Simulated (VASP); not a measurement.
Crystal: V2O.

```
CELL_PARAMETERS angstrom
4.03049 0.00000 0.00000
0.00000 4.91918 0.00000
0.00000 0.00000 3.07088
ATOMIC_POSITIONS crystal
V 0.20040 0.37870 0.00000
V 0.79960 0.62130 0.00000
V 0.70040 0.12130 0.50000
V 0.29960 0.87870 0.50000
O 0.00000 0.00000 0.00000
O 0.50000 0.50000 0.50000
```

```yaml
Program: VASP 6.6.1
Task: relaxation of cell and atoms
Functional: PBE
Potentials_or_basis: VASP PAW PBE potentials, release 64 (V_sv, O)
Cutoff: 600 eV
k_mesh: 4 × 4 × 6
Occupations: gaussian, width 0.1 eV
Spin: no spin polarisation
```

At the start: pressure 18.0 GPa; volume 10.15 Å³/atom.

Where does the relaxation end?

Over 14 steps the energy falls by 401.5 meV/atom and the volume is 10.61 Å³/atom (+4.6 %); space group Pnnm (No. 58, to 0.1 Å) before and after.

Step by step:
```tsv
step	energy change (eV)	largest force (eV/Å)	pressure (GPa)	volume (Å³)
1	0.0000	2.7040	18.01	60.89
2	-1.2677	0.6175	-18.83	71.20
3	-1.3569	0.7784	-13.31	68.86
4	-1.9442	1.0900	2.90	63.31
5	-1.9492	1.2094	5.48	62.69
6	-2.2666	0.5621	3.02	63.01
7	-2.3016	0.2626	2.79	63.10
8	-2.3704	0.1038	-4.33	64.93
9	-2.3704	0.1071	-4.18	64.89
10	-2.4002	0.0551	0.54	63.49
11	-2.4059	0.0583	-0.81	63.87
12	-2.4079	0.0529	0.66	63.49
13	-2.4082	0.0506	0.24	63.59
14	-2.4088	0.0352	0.00	63.67
```

Final structure:
```yaml
crystal:
  lattice:
    - [4.76247, 0.00000, 0.00000]
    - [0.00000, 5.11495, 0.00000]
    - [0.00000, 0.00000, 2.61377]
  atoms:
    - { symbol: V, position: [0.22352, 0.32578, 0.00000] }
    - { symbol: V, position: [0.77648, 0.67422, 0.00000] }
    - { symbol: V, position: [0.72352, 0.17422, 0.50000] }
    - { symbol: V, position: [0.27648, 0.82578, 0.50000] }
    - { symbol: O, position: [0.00000, 0.00000, 0.00000] }
    - { symbol: O, position: [0.50000, 0.50000, 0.50000] }
```

Caveat: the k points lie up to 0.40 Å⁻¹ apart in the final cell, too coarse for converged energies and pressures of a metal; a cell axis changed by over 15 % at a fixed basis, so the end point is rough; the run has no spin polarisation.

Timing: the PBE cell relaxation behind this (6 atoms in its input) needed 5.6 min of wall time on one MPI rank of Intel Xeon 6975P-C (Granite Rapids). The command was `mpirun -np 1 vasp_std > vasp.out`. The host was shared with other jobs.
